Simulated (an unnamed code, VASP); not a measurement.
## InSe2: VASP beside the unnamed code

```
In Se
1.0
     3.83262    0.00000    0.00000
     0.00000    3.83262    0.00000
     0.00000    0.00000    9.33914
In Se
2 4
Direct
  0.01381 0.50000 0.70513
  0.51381 0.00000 0.29487
  0.01123 0.50000 0.36700
  0.51123 0.00000 0.63300
  0.96869 0.00000 0.99615
  0.46869 0.50000 0.00385
```

Change from the starting cell: mode 1 frozen in at -0.036 Å and mode 2 at -0.120 Å (largest displacements).

Alike in both runs: task single point; functional PBEsol; k mesh 10 × 10 × 4; occupations gaussian, width 0.15 eV; no spin polarisation.

|  | VASP | unnamed code |
| --- | --- | --- |
| version | VASP 6.6.1 | unnamed code |
| potentials or method | VASP PAW PBE potentials, release 64 (In_d, Se) | scalar-relativistic, plane waves, PAW |
| plane-wave cutoff (eV) | 500 | 420 |
| valence electrons in the cell | 50 | 90 |

The unnamed code gave:

- gap on the k mesh at the Fermi level (eV): none
- pressure (GPa): 0.0
- traceless stress, the component that is largest in VASP (GPa): 0.18
- rms of the force components (eV/Å): 0.011

Q: Which values does VASP return?

A: gap on the k mesh at the Fermi level (eV): none; pressure (GPa): 0.1; traceless stress, the component that is largest in VASP (GPa): 0.21; rms of the force components (eV/Å): 0.011.

VASP's potentials were made for PBE, not for PBEsol, and the unnamed code warns of the same on its side. Atom by atom the forces differ by 0.001 eV/Å (rms over components). A gap of «none» marks a metal or a gap that the smearing closes. VASP's potentials hold 50 valence electrons a cell and the unnamed code's 90, so a difference there can come from the potentials and not from the codes.

Run times:

- unnamed code: 23 s of wall time on 4 threads of an Arm Neoverse V2, started by `dft run input.yaml --threads 4 --pin off --max-ram 8192MiB --backend cpu --events-out ev --progress --plain --runs-dir out`.

Each run was timed once on a host shared with other jobs, which can slow it. A time includes anything else that the run computed. The unnamed code was a development build. These times show the scale of the cost.
